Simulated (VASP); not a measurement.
Set up this calculation in VASP 6.6.1, as the native input.

```yaml
Task: single point
Functional: LDA
Potentials_or_basis: VASP PAW LDA potentials, release 64 (Fe)
Cutoff: 520 eV
k_mesh: 12 × 12 × 12
Occupations: fermi-dirac, width 0.1 eV
Spin: no spin polarisation
Dipole_correction: no
Further_INCAR_settings: ALGO = Normal; EDIFF = 1e-06; NBANDS = 10
```

The structure of Fe lies in POSCAR:

```
Fe
1.0
   -1.4330000000      1.4330000000      1.4330000000
    1.4330000000     -1.4330000000      1.4330000000
    1.4330000000      1.4330000000     -1.4330000000
Fe
1
Direct
    0.0000000000      0.0000000000      0.0000000000
```

One way to write it, as run:

INCAR

```
SYSTEM = Fe
  PREC = Accurate
  ENCUT = 520
  EDIFF = 1E-6
  ISMEAR = -1
  SIGMA = 0.1
  LREAL = .FALSE.
  LASPH = .TRUE.
  NELM = 60
  ALGO = Normal
  ISIF = 2
  LWAVE = .FALSE.
  LCHARG = .FALSE.
  GGA = CA
  NBANDS = 10
```

KPOINTS

```
regular mesh
0
G
  12 12 12
  0 0 0
```

Potentials or basis: VASP PAW LDA potentials, release 64 (Fe).

Run with:

```bash
$ cat potpaw_LDA.64/Fe/POTCAR > POTCAR
$ mpirun -np 1 vasp_std > vasp.out
```

It gave:

```
Pressure               : -37.7 GPa
Band gap on the k mesh : zero (band 4 reaches 6.23 eV, above the bottom of band 5 at 4.40 eV)
```

Caveat: the run has no spin polarisation.

It took 6.7 s on 1 thread of Intel Xeon 6975P-C, on a shared host, peak memory 0.12 GiB.
